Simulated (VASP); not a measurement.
# BH4Pt (F-43m) in VASP: notebook

The runs below take BH4Pt through single point, relaxation of cell and atoms, with PBE.

Everything below comes from runs of VASP 6.6.1. Logs are shortened: lines on timing, memory, paths and dates and some standing lists are left out, and cuts for length are marked.

**1. The cell of the first run**

It takes space group F-43m (No. 216, cubic). Conventional cell: a = 5.687 Å, b = 5.687 Å, c = 5.687 Å, α = 90.00°, β = 90.00°, γ = 90.00°. Within 1.7 Å of B (site symmetry -43m) lie 4 H at 1.26 Å. Within 1.7 Å of H (site symmetry 3m) lie 1 B at 1.26 Å. Pt (site symmetry -43m) has 12 H at 2.36 Å and 4 B at 2.46 Å within 3.1 Å.

The cell was generated, and may not be a known phase.

**2. Single point, PBE**

Contents of INCAR:

```
SYSTEM = BH4Pt
ALGO = Normal
EDIFF = 1E-6
ENCUT = 500
GGA = PE
GGA_COMPAT = .FALSE.
ISIF = 2
ISMEAR = 0
LASPH = .TRUE.
LCHARG = .FALSE.
LREAL = .FALSE.
LWAVE = .FALSE.
NBANDS = 18
NELM = 120
PREC = Accurate
SIGMA = 0.1
```

Contents of KPOINTS:

```
k-points
0
G
  6 6 6
  0 0 0
```

Contents of POSCAR:

```
BH4Pt
1.0
    0.0000000000      2.8436619838      2.8436619838
    2.8436619838      0.0000000000      2.8436619838
    2.8436619838      2.8436619838      0.0000000000
B H Pt
1 4 1
Direct
    0.5000000000      0.5000000000      0.5000000000
    0.6281391880      0.6281391880      0.6281391880
    0.6281391880      0.6281391880      0.1155824360
    0.6281391880      0.1155824360      0.6281391880
    0.1155824360      0.6281391880      0.6281391880
    0.2500000000      0.2500000000      0.2500000000
```

Potentials or basis: VASP PAW PBE potentials, release 64 (B, H, Pt).

Started as:

```bash
cat potpaw_PBE.64/B/POTCAR potpaw_PBE.64/H/POTCAR potpaw_PBE.64/Pt/POTCAR > POTCAR
mpirun -np 1 vasp_std > vasp.out
```

OUTCAR:

```text
SYSTEM = BH4Pt
   EDIFF = 1E-6
   ENCUT = 500
   GGA = PE
   ISIF = 2
   ISMEAR = 0
   LASPH = .TRUE.
   LREAL = .FALSE.
   NELM = 120
   PREC = Accurate

 ion  position               nearest neighbor table
   1  0.500  0.500  0.500-   2 1.26   3 1.26   4 1.26   5 1.26   6 2.46   6 2.46   6 2.46   6 2.46

   2  0.628  0.628  0.628-   1 1.26
   3  0.628  0.628  0.116-   1 1.26
   4  0.628  0.116  0.628-   1 1.26
   5  0.116  0.628  0.628-   1 1.26
   6  0.250  0.250  0.250-   1 2.46   1 2.46   1 2.46   1 2.46

  LATTYP: Found a face centered cubic cell.
 ALAT       =     5.6873239676

  Lattice vectors:

 A1 = (   0.0000000000,   2.8436619838,   2.8436619838)
 A2 = (   2.8436619838,   0.0000000000,   2.8436619838)
 A3 = (   2.8436619838,   2.8436619838,   0.0000000000)

Analysis of symmetry for initial positions (statically):
=====================================================================
 Subroutine PRICEL returns:
 Original cell was already a primitive cell.

 Routine SETGRP: Setting up the symmetry group for a
 face centered cubic supercell.

 Subroutine GETGRP returns: Found 24 space group operations
 (whereof 24 operations were pure point group operations)
 out of a pool of 48 trial point group operations.

The static configuration has the point symmetry T_d .

Analysis of symmetry for dynamics (positions and initial velocities):
=====================================================================
 Subroutine PRICEL returns:
 Original cell was already a primitive cell.

 Routine SETGRP: Setting up the symmetry group for a
 face centered cubic supercell.

 Subroutine GETGRP returns: Found 24 space group operations
 (whereof 24 operations were pure point group operations)
 out of a pool of 48 trial point group operations.

The dynamic configuration has the point symmetry T_d .

 Subroutine INISYM returns: Found 24 space group operations
 (whereof 24 operations are pure point group operations),
 and found     1 'primitive' translations

----------------------------------------------------------------------------------------

                                     Primitive cell

  volume of cell :      45.9901

  direct lattice vectors                    reciprocal lattice vectors
     0.000000000  2.843661984  2.843661984    -0.175829618  0.175829618  0.175829618
     2.843661984  0.000000000  2.843661984     0.175829618 -0.175829618  0.175829618
     2.843661984  2.843661984  0.000000000     0.175829618  0.175829618 -0.175829618

  length of vectors
     4.021545344  4.021545344  4.021545344     0.304545832  0.304545832  0.304545832

  position of ions in fractional coordinates (direct lattice)
     0.500000000  0.500000000  0.500000000
     0.628139188  0.628139188  0.628139188
     0.628139188  0.628139188  0.115582436
     0.628139188  0.115582436  0.628139188
     0.115582436  0.628139188  0.628139188
     0.250000000  0.250000000  0.250000000

  ion indices of the primitive-cell ions
   primitive index   ion index
                 1           1
                 2           2
                 3           3
                 4           4
                 5           5
                 6           6

----------------------------------------------------------------------------------------

 KPOINTS: k-points

Automatic generation of k-mesh.
 Grid dimensions read from file:
 generate k-points for:    6    6    6

 Generating k-lattice:

  Cartesian coordinates                     Fractional coordinates (reciprocal lattice)
    -0.029304936  0.029304936  0.029304936     0.166666667  0.000000000  0.000000000
     0.029304936 -0.029304936  0.029304936     0.000000000  0.166666667  0.000000000
     0.029304936  0.029304936 -0.029304936     0.000000000  0.000000000  0.166666667

  Length of vectors
     0.050757639  0.050757639  0.050757639

  Shift w.r.t. Gamma in fractional coordinates (k-lattice)
     0.000000000  0.000000000  0.000000000

 Subroutine IBZKPT returns following result:
 ===========================================

 Found     16 irreducible k-points:

 Following reciprocal coordinates:
            Coordinates               Weight
  0.000000  0.000000  0.000000      1.000000
  0.166667  0.000000  0.000000      8.000000
  0.333333  0.000000  0.000000      8.000000
  0.500000  0.000000  0.000000      4.000000
  0.166667  0.166667  0.000000      6.000000
  0.333333  0.166667  0.000000     24.000000
[... 8 lines left out ...]
 -0.333333  0.333333  0.166667     24.000000
 -0.333333  0.500000  0.166667     12.000000
   k-points           NKPTS =     16   k-points in BZ     NKDIM =     16   number of bands    NBANDS=     18
   number of dos      NEDOS =    301   number of ions     NIONS =      6
   total plane-waves  NPLWV =  27000
   dimension x,y,z NGX =    30 NGY =   30 NGZ =   30
   dimension x,y,z NGXF=    60 NGYF=   60 NGZF=   60
   ions per type =               1   4   1
   NGX,Y,Z   is equivalent  to a cutoff of  12.40, 12.40, 12.40 a.u.
   NGXF,Y,Z  is equivalent  to a cutoff of  24.80, 24.80, 24.80 a.u.
 SYSTEM =  BH4Pt
   PREC   = accura    normal or accurate (medium, high low for compatibility)
   ISTART =      0    job   : 0-new  1-cont  2-samecut
   ICHARG =      2    charge: 1-file 2-atom 10-const
   ISPIN  =      1    spin polarized calculation?
   LNONCOLLINEAR =      F non collinear calculations
   LSORBIT =      F    spin-orbit coupling
   LASPH  =      T    aspherical Exc in radial PAW
   ENCUT  =  500.0 eV  36.75 Ry    6.06 a.u.   7.33  7.33  7.33*2*pi/ulx,y,z
   NELM   =    120;   NELMIN=  2; NELMDL= -5     # of ELM steps
   EDIFF  = 0.1E-05   stopping-criterion for ELM
   LREAL  =      F    real-space projection
   EDIFFG = 0.1E-04   stopping-criterion for IOM
   NSW    =      0    number of steps for IOM
   IBRION =     -1    ionic relax: 0-MD 1-quasi-New 2-CG
   NFREE  =      0    steps in history (QN), initial steepest desc. (CG)
   ISIF   =      2    stress and relaxation
   ISYM   =      2    0-nonsym 1-usesym 2-fastsym
   POTIM  = 0.5000    time-step for ionic-motion
   TEBEG  =    0.0;   TEEND  =   0.0 temperature during run
   PSTRESS=    0.0 pullay stress
   NELECT =      17.0000    total number of electrons
   NUPDOWN=      -1.0000    fix difference up-down
   EMIN   =  10.00;   EMAX   =-10.00  energy-range for DOS
   EFERMI =   0.00;   METHOD = LEGACY
   ISMEAR =     0;   SIGMA  =   0.10  broadening in eV -4-tet -1-fermi 0-gaus
   EFERMI_NEDOS =   21; number of points for ismear=-14 and -15
   IALGO  =     38    algorithm
   IMIX   =      4    mixing-type and parameters
     AMIX     =   0.40;   BMIX     =  1.00
     AMIX_MAG =   1.60;   BMIX_MAG =  1.00
  volume/ion in A,a.u.               =       7.67        51.73
  Fermi-wavevector in a.u.,A,eV,Ry     =   1.174906  2.220251 18.781542  1.380404
  Thomas-Fermi vector in A             =   2.311296
   LORBIT       =      0    0 simple, 1 ext, 2 COOP (PROOUT), +10 PAW based schemes
   GGA     = PE    functional components
   LHFCALC =     F    Hartree Fock is set to
   AEXX    =    0.0000 exact exchange contribution
   IVDW    =     0    specifies the selected vdW correction
   LEPSILON=     F    determine dielectric tensor
   LRPA    =     F    only Hartree local field effects (RPA)
 non-spin polarized calculation
 Gauss-broadening in eV      SIGMA  =   0.10
  energy-cutoff  :      500.00
  volume of cell :       45.99
 maximum number of plane-waves:      1211
 NGX is ok and might be reduce to    30

 number of electron      17.0000001 magnetization

 Free energy of the ion-electron system (eV)
  ---------------------------------------------------
  ext. energy  EPLUGINS =         0.00000000
  ---------------------------------------------------
  free energy    TOTEN  =       -23.00646332 eV

  energy without entropy =      -22.99154380  energy(sigma->0) =      -22.99900356

 E-fermi :   3.7992     XC(G=0): -10.3591

 val. band max:        3.7110549645   @ k =   0.0000   0.0000   0.0000
 cond. band min:       3.8043089487   @ k =   0.5000   0.3333   0.1667
 fundamental gap:      0.0932539842
 Fermi energy:         3.7992171156

 k-point     1 :       0.0000    0.0000    0.0000
  band No.  band energies     occupation
      1      -8.3030      2.00000
      2      -1.3181      2.00000
      3      -1.3181      2.00000
      4      -1.3181      2.00000
      5       1.6858      2.00000
      6       1.6858      2.00000
[... 10 lines left out ...]
     17      17.0663      0.00000
     18      18.4806      0.00000

 k-point     2 :       0.1667    0.0000    0.0000
  band No.  band energies     occupation
      1      -8.0126      2.00000
      2      -1.7761      2.00000
      3      -1.3287      2.00000
      4      -1.3287      2.00000
      5       1.5955      2.00000
      6       1.5955      2.00000
[... 10 lines left out ...]
     17      16.4136      0.00000
     18      20.3154      0.00000

 k-point     3 :       0.3333    0.0000    0.0000
  band No.  band energies     occupation
      1      -7.2698      2.00000
      2      -2.8274      2.00000
      3      -1.3991      2.00000
      4      -1.3991      2.00000
      5       1.7018      2.00000
      6       1.7018      2.00000
[... 10 lines left out ...]
     17      17.3062      0.00000
     18      19.8366      0.00000

 k-point     4 :       0.5000    0.0000    0.0000
  band No.  band energies     occupation
      1      -6.7301      2.00000
      2      -3.5171      2.00000
      3      -1.4545      2.00000
      4      -1.4545      2.00000
      5       1.9066      2.00000
      6       1.9066      2.00000
[... 10 lines left out ...]
     17      17.2082      0.00000
     18      17.5154      0.00000

 k-point     5 :       0.1667    0.1667    0.0000
  band No.  band energies     occupation
      1      -7.9159      2.00000
      2      -1.9797      2.00000
      3      -1.2680      2.00000
      4      -1.2680      2.00000
      5       1.3229      2.00000
      6       1.7777      2.00000
[... 10 lines left out ...]
     17      18.2373      0.00000
     18      18.3033      0.00000

 k-point     6 :       0.3333    0.1667    0.0000
  band No.  band energies     occupation
      1      -7.3152      2.00000
      2      -2.7181      2.00000
      3      -1.4110      2.00000
      4      -1.2620      2.00000
      5       1.3393      2.00000
      6       1.8662      2.00000
[... 10 lines left out ...]
     17      17.7394      0.00000
     18      19.5030      0.00000

 k-point     7 :       0.5000    0.1667    0.0000
  band No.  band energies     occupation
      1      -6.6232      2.00000
      2      -3.4336      2.00000
      3      -1.6939      2.00000
      4      -1.3461      2.00000
      5       1.6888      2.00000
      6       1.9217      2.00000
[... 10 lines left out ...]
     17      16.5150      0.00000
     18      18.5105      0.00000

 k-point     8 :      -0.3333    0.1667    0.0000
  band No.  band energies     occupation
      1      -6.8170      2.00000
      2      -3.1609      2.00000
      3      -1.7262      2.00000
      4      -1.3885      2.00000
      5       1.6154      2.00000
      6       1.8890      2.00000
[... 10 lines left out ...]
     17      17.2336      0.00000
     18      18.9100      0.00000
[... 61 lines left out ...]
     17      17.7534      0.00000
     18      18.7262      0.00000

 k-point    12 :      -0.3333    0.3333    0.0000
  band No.  band energies     occupation
      1      -6.2800      2.00000
      2      -3.5855      2.00000
      3      -1.9432      2.00000
      4      -1.2538      2.00000
      5       1.4612      2.00000
      6       1.7443      2.00000
[... 10 lines left out ...]
     17      17.7848      0.00000
     18      19.9593      0.00000

 k-point    13 :       0.5000    0.5000    0.0000
  band No.  band energies     occupation
      1      -6.0764      2.00000
      2      -4.2360      2.00000
      3      -0.9409      2.00000
      4      -0.9409      2.00000
      5       1.5832      2.00000
      6       2.0681      2.00000
[... 10 lines left out ...]
     17      17.2096      0.00000
     18      17.7079      0.00000

 k-point    14 :       0.5000    0.3333    0.1667
  band No.  band energies     occupation
      1      -6.6977      2.00000
      2      -3.2797      2.00000
      3      -1.7107      2.00000
      4      -1.2026      2.00000
      5       1.4295      2.00000
      6       1.9212      2.00000
[... 10 lines left out ...]
     17      17.3398      0.00000
     18      19.0497      0.00000

 k-point    15 :      -0.3333    0.3333    0.1667
  band No.  band energies     occupation
      1      -6.2798      2.00000
      2      -3.5843      2.00000
      3      -2.0024      2.00000
      4      -1.1643      2.00000
      5       1.4361      2.00000
      6       1.8895      2.00000
[... 10 lines left out ...]
     17      17.2441      0.00000
     18      19.8643      0.00000

 k-point    16 :      -0.3333    0.5000    0.1667
  band No.  band energies     occupation
      1      -6.0782      2.00000
      2      -3.9100      2.00000
      3      -1.7676      2.00000
      4      -0.9769      2.00000
      5       1.3703      2.00000
      6       1.8863      2.00000
[... 10 lines left out ...]
     17      17.6235      0.00000
     18      19.9374      0.00000

------------------------ aborting loop because EDIFF is reached ----------------------------------------

  FORCE on cell =-STRESS in cart. coord.  units (eV):
  Direction    XX          YY          ZZ          XY          YZ          ZX
  --------------------------------------------------------------------------------------
  -------------------------------------------------------------------------------------
  Total       -0.1398096     -0.1398096     -0.1398096     -0.0000000     -0.0000000      0.0000000
  in kB       -4.8706129     -4.8706129     -4.8706129     -0.0000000     -0.0000000      0.0000000
  external PRESSURE =      -4.8706129 kB  Pullay stress =       0.0000000 kB

 VOLUME and BASIS-vectors are now :
 -----------------------------------------------------------------------------
  energy-cutoff  :      500.00
  volume of cell :       45.99
      direct lattice vectors                 reciprocal lattice vectors
     0.000000000  2.843661984  2.843661984    -0.175829618  0.175829618  0.175829618
     2.843661984  0.000000000  2.843661984     0.175829618 -0.175829618  0.175829618
     2.843661984  2.843661984  0.000000000     0.175829618  0.175829618 -0.175829618

 POSITION                                       TOTAL-FORCE (eV/Angst)
 -----------------------------------------------------------------------------------
      2.84366      2.84366      2.84366        -0.000000     -0.000000     -0.000000
      3.57243      3.57243      3.57243        -0.011217     -0.011217     -0.011217
      2.11489      2.11489      3.57243         0.011217      0.011217     -0.011217
      2.11489      3.57243      2.11489         0.011217     -0.011217      0.011217
      3.57243      2.11489      2.11489        -0.011217      0.011217      0.011217
      1.42183      1.42183      1.42183        -0.000000     -0.000000     -0.000000
 -----------------------------------------------------------------------------------
    total drift:                                0.000000      0.000000      0.000000

  FREE ENERGIE OF THE ION-ELECTRON SYSTEM (eV)
  ---------------------------------------------------
  free  energy   TOTEN  =       -23.0064633190 eV

  energy  without entropy=      -22.9915438030  energy(sigma->0) =      -22.99900356
```

Wall time 17 s (1 thread of Intel Xeon 8259CL, shared host); peak memory 0.17 GiB.

Results:

* Free energy: -23.0065 eV
* Pressure: -0.5 GPa
* Largest force: 0.019 eV/Å
* Band gap on the k mesh: zero (an odd number of electrons rules out a gap without spin polarisation)

Forces on the atoms (eV/Å):
```
B    0.000  0.000  0.000
H   -0.011 -0.011 -0.011
H    0.011  0.011 -0.011
H    0.011 -0.011  0.011
H   -0.011  0.011  0.011
Pt   0.000  0.000  0.000
```

Caveat: spin-orbit coupling is left out, which moves the levels of the heavy elements; an odd number of electrons without spin polarisation forces a metal; a magnetic or distorted state may lie lower.

(Part 1 of 2 ends here.)

The gap in the log of VASP goes by the Fermi energy; the results here count the filled bands.